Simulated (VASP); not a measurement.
# KCaF3: single point with LDA

KCaF3:

```
CELL_PARAMETERS angstrom
4.54070 0.00000 0.00000
0.00000 4.54070 0.00000
0.00000 0.00000 4.54070
ATOMIC_POSITIONS crystal
K 0.50000 0.50000 0.50000
Ca 0.00000 0.00000 0.00000
F 0.00000 0.50000 0.00000
F 0.00000 0.00000 0.50000
F 0.50000 0.00000 0.00000
```

```yaml
Program: VASP 6.6.1
Task: single point
Functional: LDA
Potentials_or_basis: VASP PAW LDA potentials, release 64 (K_sv, Ca_sv, F)
Cutoff: 600 eV
k_mesh: 4 × 4 × 4
Occupations: gaussian, width 0.01 eV
Spin: no spin polarisation
```

- Pressure: -6.5 GPa
- Band gap on the k mesh: 5.63 eV (least direct gap 5.82 eV)

Levels at points of the mesh, in eV from the valence-band top:
| k point | band 17 | band 18 | band 19 | band 20 | band 21 | band 22 | band 23 | band 24 |
| --- | --- | --- | --- | --- | --- | --- | --- | --- |
| (0.00, 0.00, 0.00) | -0.36 | -0.19 | -0.19 | -0.19 | 5.63 | 8.55 | 8.55 | 8.55 |
| (0.50, 0.00, 0.00) | -0.60 | -0.48 | -0.26 | -0.26 | 7.70 | 8.24 | 8.90 | 9.28 |
| (0.50, 0.50, 0.00) | -0.55 | -0.55 | -0.53 | -0.01 | 8.69 | 9.06 | 9.10 | 9.10 |
| (0.50, 0.50, 0.50) | -1.23 | 0.00 | 0.00 | 0.00 | 9.35 | 9.35 | 9.35 | 9.60 |

Wall time 34 s on 1 thread of Intel Xeon 8481C (shared host), peak memory 0.18 GiB.

Caveat: the cell stands under tension. A k mesh can miss the band edges.
